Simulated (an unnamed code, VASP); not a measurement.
**One calculation of Mo, two programs**

POSCAR

```
Mo
1.0
   -1.6251995000      1.6251995000      1.6251995000
    1.6251995000     -1.6251995000      1.6251995000
    1.6251995000      1.6251995000     -1.6251995000
Mo
1
Direct
    0.0000000000      0.0000000000      0.0000000000
```

Contents of INCAR.step1:

```
SYSTEM = Mo
ALGO = Normal
EDIFF = 1E-4
ENCUT = 520
GGA = PE
ISMEAR = 0
LASPH = .True.
LCHARG = .False.
LREAL = .False.
LWAVE = .True.
NBANDS = 13
NELM = 60
PREC = Accurate
SIGMA = 0.1
```

INCAR.step2

```
SYSTEM = Mo
ALGO = Normal
EDIFF = 1E-6
ENCUT = 520
ISIF = 2
ISMEAR = 0
ISTART = 1
LASPH = .True.
LCHARG = .False.
LMIXTAU = .True.
LREAL = .False.
LWAVE = .False.
METAGGA = R2SCAN
NBANDS = 13
NELM = 60
PREC = Accurate
SIGMA = 0.1
```

File KPOINTS:

```
k-points
0
Gamma
  18 18 18
  0 0 0
```

Input for the unnamed code:

```yaml
crystal:
  lattice:
    - [-1.6251995, 1.6251995, 1.6251995]
    - [1.6251995, -1.6251995, 1.6251995]
    - [1.6251995, 1.6251995, -1.6251995]
  atoms:
    - { symbol: Mo, position: [0.0, 0.0, 0.0] }
basis:
  ecutwfc: 500
kpoints:
  mp_grid: { grid: [18, 18, 18] }
hamiltonian:
  xc: r2scan
scf:
  occupations: { method: gaussian, width: 0.1 }
output:
  forces: true
  stress: true
  eigenvalues: true
```

Alike in both runs: task single point; functional r2SCAN; k mesh 18 × 18 × 18; occupations gaussian, width 0.1 eV; no spin polarisation.

|  | VASP | unnamed code |
| --- | --- | --- |
| version | VASP 6.6.1 | unnamed code |
| potentials or method | VASP PAW PBE potentials, release 64 (Mo_sv) | scalar-relativistic, plane waves, PAW |
| plane-wave cutoff (eV) | 520 | 500 |
| valence electrons in the cell | 14 | 14 |

VASP gave:

| Quantity | Value |
| --- | --- |
| gap on the k mesh at the Fermi level (eV) | none |
| pressure (GPa) | -20.2 |

Q: Estimate the unnamed code's values.

A: gap on the k mesh at the Fermi level (eV): none; pressure (GPa): -20.9.

VASP's potentials were made for PBE, not for r2SCAN. A gap of «none» marks a metal or a gap that the smearing closes.

Cost of the runs:

|  | unnamed code | VASP |
| --- | --- | --- |
| wall time | 5.4 s | not given |
| run on | 1 thread | 1 core |
| processor | not recorded | virtual AMD Turin |
| launch command | `dft run input.yaml --threads 1 --pin off --max-ram 1331MiB --backend cpu --events-out ev --progress --plain --runs-dir out` | `mpirun -np 1 vasp_std > vasp.out` |

Each run was timed once on a host shared with other jobs, which can slow it. A run may also have computed things that aren't shown. The unnamed code was a development build.
